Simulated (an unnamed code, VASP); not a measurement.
**YbN: VASP beside the unnamed code**

```
Yb N
1.0
     0.00000    2.59828    2.59828
     2.59828    0.00000    2.59828
     2.59828    2.59828    0.00000
Yb N
1 1
Direct
  0.00000 0.00000 0.00000
  0.25000 0.25000 0.25000
```

Alike in both runs: task single point; functional PBE; k mesh 8 × 8 × 8; occupations gaussian, width 0.05 eV; collinear spin; Hubbard terms Yb f U = 6.0 eV.

|  | VASP | unnamed code |
| --- | --- | --- |
| version | VASP 6.6.1 | unnamed code |
| potentials or method | VASP PAW PBE potentials, release 64 (Yb, N) | scalar-relativistic, plane waves, PAW |
| plane-wave cutoff (eV) | 520 | 420 |
| valence electrons in the cell | 29 | 29 |

The unnamed code gave:

```
pressure (GPa)                                                : -2.3
traceless stress, the component that is largest in VASP (GPa) : -0.13
net moment per atom (μB)                                      : 0.50
size of the moment on the site where the two differ most (μB) : 0.98
```

Q: Estimate VASP's values.

A: Pressure (GPa): 0.5; traceless stress, the component that is largest in VASP (GPa): 0.00; net moment per atom (μB): 0.50; size of the moment on the site where the two differ most (μB): 0.55.

Site moments also hang on the region over which each program counts them. The programs project onto different local orbitals, so the same U acts differently, and such runs can settle in different states. The unnamed code's warnings: symmetry narrowed by occupation matrices.

Neither program's run includes spin-orbit coupling.

Cost of the runs:

- unnamed code: 7.9 s of wall time on 2 threads of an Arm Neoverse V2, started by `dft run input.yaml --threads 2 --pin off --max-ram 2662MiB --backend cpu --events-out ev --progress --plain --runs-dir out`.

Each time is that of a single run on a host shared with other jobs, which can slow it. A run may also have computed things that aren't shown. The unnamed code was a development build. These times show the scale of the cost.
